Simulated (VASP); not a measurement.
# PtSeO in VASP: single point with HSE06

Aim: the single point of PtSeO with HSE06.

Everything below comes from runs of VASP 6.6.1. Logs are shortened: lines on timing, memory, paths and dates and some standing lists are left out, and cuts for length are marked.

### 1 The cell of the first run

The cell holds a slab with vacuum, 3 atoms: a = 3.414 Å, b = 3.414 Å, c = 29.296 Å, α = 90.00°, β = 90.00°, γ = 120.00°.

### 2 Single point, HSE06

POSCAR reads:

```
PtSeO
1.0
    3.4135201517      0.0000000000      0.0000000000
   -1.7067600759      2.9561951677      0.0000000000
    0.0000000000      0.0000000000     29.2963762120
Pt O Se
1 1 1
Direct
    0.0000000000      0.0000000000      0.3118151601
    0.3333333333      0.6666666667      0.3429621124
    0.6666666667      0.3333333333      0.2668384182
```

INCAR.step1 reads:

```
SYSTEM = PtSeO
  ALGO = Normal
  DIPOL = 0.5 0.5 0.307
  EDIFF = 1E-5
  ENCUT = 520
  GGA = PE
  IDIPOL = 3
  ISIF = 2
  ISMEAR = -1
  LASPH = .TRUE.
  LCHARG = .FALSE.
  LDIPOL = .TRUE.
  LREAL = .FALSE.
  LWAVE = .TRUE.
  NBANDS = 18
  NELM = 100
  PREC = Accurate
  SIGMA = 0.02
```

INCAR.step2 reads:

```
SYSTEM = PtSeO
  ALGO = Normal
  DIPOL = 0.5 0.5 0.307
  EDIFF = 1E-6
  ENCUT = 520
  GGA = PE
  HFSCREEN = 0.2079
  IDIPOL = 3
  ISIF = 2
  ISMEAR = -1
  ISTART = 1
  LASPH = .TRUE.
  LCHARG = .FALSE.
  LDIPOL = .TRUE.
  LHFCALC = .TRUE.
  LREAL = .FALSE.
  LWAVE = .FALSE.
  NBANDS = 18
  NELM = 100
  PREC = Accurate
  PRECFOCK = Normal
  SIGMA = 0.02
```

KPOINTS reads:

```
k-points
0
G
  6 6 1
  0 0 0
```

Potentials or basis: VASP PAW PBE potentials, release 64 (Pt, O, Se).

Started as:

```
$ cat potpaw_PBE.64/Pt/POTCAR potpaw_PBE.64/O/POTCAR potpaw_PBE.64/Se/POTCAR > POTCAR
$ cp INCAR.step1 INCAR
$ mpirun -np 1 vasp_std > vasp.out
$ cp INCAR.step2 INCAR
$ mpirun -np 1 vasp_std > vasp.out
```

OUTCAR:

```text
SYSTEM = PtSeO
   EDIFF = 1E-6
   ENCUT = 520
   GGA = PE
   HFSCREEN = 0.2079
   ISIF = 2
   ISMEAR = -1
   ISTART = 1
   LASPH = .TRUE.
   LHFCALC = .TRUE.
   LREAL = .FALSE.
   NELM = 100
   PREC = Accurate
   PRECFOCK = Normal

 ion  position               nearest neighbor table
   1  0.000  0.000  0.312-   2 2.17   2 2.17   2 2.17   3 2.37   3 2.37   3 2.37
   2  0.333  0.667  0.343-   1 2.17   1 2.17   1 2.17
   3  0.667  0.333  0.267-   1 2.37   1 2.37   1 2.37

  LATTYP: Found a hexagonal cell.
 ALAT       =     3.4135201517
 C/A-ratio  =     8.5824529840

  Lattice vectors:

 A1 = (   3.4135201517,   0.0000000000,   0.0000000000)
 A2 = (  -1.7067600759,   2.9561951677,   0.0000000000)
 A3 = (   0.0000000000,   0.0000000000,  29.2963762120)

Analysis of symmetry for initial positions (statically):
=====================================================================
 Subroutine PRICEL returns:
 Original cell was already a primitive cell.

 Routine SETGRP: Setting up the symmetry group for a
 hexagonal supercell.

 Subroutine GETGRP returns: Found  6 space group operations
 (whereof  6 operations were pure point group operations)
 out of a pool of 24 trial point group operations.

The static configuration has the point symmetry C_3v.

Analysis of symmetry for dynamics (positions and initial velocities):
=====================================================================
 Subroutine PRICEL returns:
 Original cell was already a primitive cell.

 Routine SETGRP: Setting up the symmetry group for a
 hexagonal supercell.

 Subroutine GETGRP returns: Found  6 space group operations
 (whereof  6 operations were pure point group operations)
 out of a pool of 24 trial point group operations.

The dynamic configuration has the point symmetry C_3v.

 Subroutine INISYM returns: Found  6 space group operations
 (whereof  6 operations are pure point group operations),
 and found     1 'primitive' translations

----------------------------------------------------------------------------------------

                                     Primitive cell

  volume of cell :     295.6307

  direct lattice vectors                    reciprocal lattice vectors
     3.413520152  0.000000000  0.000000000     0.292952716  0.169136330  0.000000000
    -1.706760076  2.956195168  0.000000000     0.000000000  0.338272659  0.000000000
     0.000000000  0.000000000 29.296376212     0.000000000  0.000000000  0.034133914

  length of vectors
     3.413520152  3.413520152 29.296376212     0.338272659  0.338272659  0.034133914

  position of ions in fractional coordinates (direct lattice)
     0.000000000  0.000000000  0.311815160
     0.333333333  0.666666667  0.342962112
     0.666666667  0.333333333  0.266838418

  ion indices of the primitive-cell ions
   primitive index   ion index
                 1           1
                 2           2
                 3           3

----------------------------------------------------------------------------------------

 KPOINTS: k-points

Automatic generation of k-mesh.
 Grid dimensions read from file:
 generate k-points for:    6    6    1

 Generating k-lattice:

  Cartesian coordinates                     Fractional coordinates (reciprocal lattice)
     0.048825453  0.028189388  0.000000000     0.166666667  0.000000000  0.000000000
     0.000000000  0.056378777  0.000000000     0.000000000  0.166666667  0.000000000
     0.000000000  0.000000000  0.034133914     0.000000000  0.000000000  1.000000000

  Length of vectors
     0.056378777  0.056378777  0.034133914

  Shift w.r.t. Gamma in fractional coordinates (k-lattice)
     0.000000000  0.000000000  0.000000000

 Subroutine IBZKPT returns following result:
 ===========================================

 Found      7 irreducible k-points:

 Following reciprocal coordinates:
            Coordinates               Weight
  0.000000  0.000000  0.000000      1.000000
  0.166667  0.000000  0.000000      6.000000
  0.333333 -0.000000  0.000000      6.000000
  0.500000 -0.000000  0.000000      3.000000
  0.166667  0.166667  0.000000      6.000000
  0.333333  0.166667  0.000000     12.000000
  0.333333  0.333333  0.000000      2.000000
   k-points           NKPTS =      7   k-points in BZ     NKDIM =     36   number of bands    NBANDS=     18
   number of dos      NEDOS =    301   number of ions     NIONS =      3
   total plane-waves  NPLWV = 175616
   dimension x,y,z NGX =    28 NGY =   28 NGZ =  224
   dimension x,y,z NGXF=    56 NGYF=   56 NGZF=  448
   ions per type =               1   1   1
   NGX,Y,Z   is equivalent  to a cutoff of  13.64, 13.64, 12.71 a.u.
   NGXF,Y,Z  is equivalent  to a cutoff of  27.27, 27.27, 25.42 a.u.
 SYSTEM =  PtSeO
   PREC   = accura    normal or accurate (medium, high low for compatibility)
   ISTART =      1    job   : 0-new  1-cont  2-samecut
   ICHARG =      0    charge: 1-file 2-atom 10-const
   ISPIN  =      1    spin polarized calculation?
   LNONCOLLINEAR =      F non collinear calculations
   LSORBIT =      F    spin-orbit coupling
   LASPH  =      T    aspherical Exc in radial PAW
   ENCUT  =  520.0 eV  38.22 Ry    6.18 a.u.   6.35  6.35 54.47*2*pi/ulx,y,z
   NELM   =    100;   NELMIN=  2; NELMDL=  0     # of ELM steps
   EDIFF  = 0.1E-05   stopping-criterion for ELM
   LREAL  =      F    real-space projection
   EDIFFG = 0.1E-04   stopping-criterion for IOM
   NSW    =      0    number of steps for IOM
   IBRION =     -1    ionic relax: 0-MD 1-quasi-New 2-CG
   NFREE  =      0    steps in history (QN), initial steepest desc. (CG)
   ISIF   =      2    stress and relaxation
   ISYM   =      3    0-nonsym 1-usesym 2-fastsym
   POTIM  = 0.5000    time-step for ionic-motion
   TEBEG  =    0.0;   TEEND  =   0.0 temperature during run
   PSTRESS=    0.0 pullay stress
   NELECT =      22.0000    total number of electrons
   NUPDOWN=      -1.0000    fix difference up-down
   EMIN   =  10.00;   EMAX   =-10.00  energy-range for DOS
   EFERMI =   0.00;   METHOD = LEGACY
   ISMEAR =    -1;   SIGMA  =   0.02  broadening in eV -4-tet -1-fermi 0-gaus
   EFERMI_NEDOS =   21; number of points for ismear=-14 and -15
   IALGO  =     38    algorithm
   IMIX   =      1    mixing-type and parameters
     AMIX     =   0.40;   BMIX     =  1.00
     AMIX_MAG =   1.60;   BMIX_MAG =  1.00
  volume/ion in A,a.u.               =      98.54       665.00
  Fermi-wavevector in a.u.,A,eV,Ry     =   0.688598  1.301262  6.451441  0.474168
  Thomas-Fermi vector in A             =   1.769444
   LORBIT       =      0    0 simple, 1 ext, 2 COOP (PROOUT), +10 PAW based schemes
   GGA     = PE    functional components
   LHFCALC =     T    Hartree Fock is set to
   PRECFOCK=normal    Normal, Fast or Accurate (Low or Medium for compatibility)
   ENCUT4O =  -1.0   cutoff for four orbital integrals eV
   NKREDX  =     1    reduce k-point grid by
   NKREDY  =     1    reduce k-point grid by
   NKREDZ  =     1    reduce k-point grid by
   AEXX    =    0.2500 exact exchange contribution
   HFSCREEN=    0.2079 screening length (either q_TF or 0.3 A-1)
   HFSCREENC=   0.2079 screening length for correlation (either q_TF or 0.3 A-1)
   ENCUTFOCK=  -1.0 apply spherical cutoff to Coloumb kernel
   IVDW    =     0    specifies the selected vdW correction
   LEPSILON=     F    determine dielectric tensor
   LRPA    =     F    only Hartree local field effects (RPA)
 non-spin polarized calculation
  energy-cutoff  :      520.00
  volume of cell :      295.63
 maximum number of plane-waves:      8013
 NGX is ok and might be reduce to    28
  NGX = 20; NGY = 20; NGZ =180

 number of electron      21.9999998 magnetization

 dipolmoment           0.000000      0.000000      0.153040 electrons x Angstroem

 Free energy of the ion-electron system (eV)
  ---------------------------------------------------
  ext. energy  EPLUGINS =         0.00000000
  ---------------------------------------------------
  free energy    TOTEN  =       -18.99428596 eV

  energy without entropy =      -18.99428596  energy(sigma->0) =      -18.99428596

 E-fermi :  -4.7702     XC(G=0):  -1.8726

 val. band max:       -5.3036580247   @ k =   0.1667   0.1667   0.0000
 cond. band min:      -3.5015604644   @ k =   0.3333   0.3333   0.0000
 fundamental gap:      1.8020975603
 Fermi energy:        -4.7701936368

 k-point     1 :       0.0000    0.0000    0.0000
  band No.  band energies     occupation
      1     -24.3468      2.00000
      2     -20.5471      2.00000
      3     -11.6550      2.00000
      4     -11.6550      2.00000
      5     -11.5213      2.00000
      6      -8.7483      2.00000
[... 10 lines left out ...]
     17       1.7982      0.00000
     18       2.7507      0.00000

 k-point     2 :       0.1667    0.0000    0.0000
  band No.  band energies     occupation
      1     -24.1961      2.00000
      2     -20.4277      2.00000
      3     -11.8612      2.00000
      4     -11.3702      2.00000
      5     -10.9247      2.00000
      6      -9.3409      2.00000
[... 10 lines left out ...]
     17       2.4367      0.00000
     18       3.2348      0.00000

 k-point     3 :       0.3333   -0.0000    0.0000
  band No.  band energies     occupation
      1     -23.9399      2.00000
      2     -20.0089      2.00000
      3     -11.9553      2.00000
      4     -11.0076      2.00000
      5     -10.9059      2.00000
      6      -9.5499      2.00000
[... 10 lines left out ...]
     17       3.1763      0.00000
     18       3.5772      0.00000

 k-point     4 :       0.5000   -0.0000    0.0000
  band No.  band energies     occupation
      1     -23.8404      2.00000
      2     -19.6619      2.00000
      3     -12.7383      2.00000
      4     -10.8458      2.00000
      5     -10.5125      2.00000
      6      -8.9366      2.00000
[... 10 lines left out ...]
     17       4.3801      0.00000
     18       4.7860      0.00000

 k-point     5 :       0.1667    0.1667    0.0000
  band No.  band energies     occupation
      1     -23.9973      2.00000
      2     -20.1451      2.00000
      3     -11.6990      2.00000
      4     -11.0854      2.00000
      5     -10.6772      2.00000
      6     -10.0778      2.00000
[... 10 lines left out ...]
     17       3.3789      0.00000
     18       3.9601      0.00000

 k-point     6 :       0.3333    0.1667    0.0000
  band No.  band energies     occupation
      1     -23.8399      2.00000
      2     -19.6809      2.00000
      3     -12.2426      2.00000
      4     -10.9713      2.00000
      5     -10.4786      2.00000
      6      -9.7943      2.00000
[... 10 lines left out ...]
     17       4.5181      0.00000
     18       4.8877      0.00000

 k-point     7 :       0.3333    0.3333    0.0000
  band No.  band energies     occupation
      1     -23.7973      2.00000
      2     -19.4863      2.00000
      3     -11.9432      2.00000
      4     -11.3082      2.00000
      5     -10.4982      2.00000
      6      -9.5306      2.00000
[... 10 lines left out ...]
     17       5.5333      0.00000
     18       5.9236      0.00000

------------------------ aborting loop because EDIFF is reached ----------------------------------------

 vacuum level on the upper side and lower side of the slab       (xc-potential included)         1.349        -1.514

  FORCE on cell =-STRESS in cart. coord.  units (eV):
  Direction    XX          YY          ZZ          XY          YZ          ZX
  --------------------------------------------------------------------------------------
  -------------------------------------------------------------------------------------
  Total        0.0335189      0.0335189     -0.0054368     -0.0000000     -0.0000000      0.0000000
  in kB        0.1816565      0.1816565     -0.0294647     -0.0000000     -0.0000000      0.0000000
  external PRESSURE =       0.1112828 kB  Pullay stress =       0.0000000 kB

 VOLUME and BASIS-vectors are now :
 -----------------------------------------------------------------------------
  energy-cutoff  :      520.00
  volume of cell :      295.63
      direct lattice vectors                 reciprocal lattice vectors
     3.413520152  0.000000000  0.000000000     0.292952716  0.169136330  0.000000000
    -1.706760076  2.956195168  0.000000000     0.000000000  0.338272659  0.000000000
     0.000000000  0.000000000 29.296376212     0.000000000  0.000000000  0.034133914

 POSITION                                       TOTAL-FORCE (eV/Angst)
 -----------------------------------------------------------------------------------
      0.00000      0.00000      9.13505        -0.000000      0.000000     -0.015311
     -0.00000      1.97080     10.04755         0.000000      0.000000      0.022230
      1.70676      0.98540      7.81740         0.000000     -0.000000     -0.006919
 -----------------------------------------------------------------------------------
    total drift:                                0.000000     -0.000000      0.001325

  FREE ENERGIE OF THE ION-ELECTRON SYSTEM (eV)
  ---------------------------------------------------
  free  energy   TOTEN  =       -18.9942859597 eV

  energy  without entropy=      -18.9942859597  energy(sigma->0) =      -18.99428596

 vacuum level on the upper side and lower side of the slab         3.241         0.323
```

Run time: 86 min. Hardware: 1 thread of Intel Xeon 8259CL, shared host; peak memory 0.62 GiB.

Results:

| Quantity | Value |
| --- | --- |
| Free energy | -18.9943 eV |
| Largest force | 0.022 eV/Å |
| Band gap on the k mesh | 1.80 eV (least direct gap 2.38 eV) |

Forces in eV/Å, atoms in the order of the input:
```
Pt   0.000  0.000 -0.015
O    0.000  0.000  0.022
Se   0.000  0.000 -0.007
```

Caveat: the PAW data sets were made with another functional, which shifts forces and pressure a little; spin-orbit coupling is left out, which moves the levels of the heavy elements.
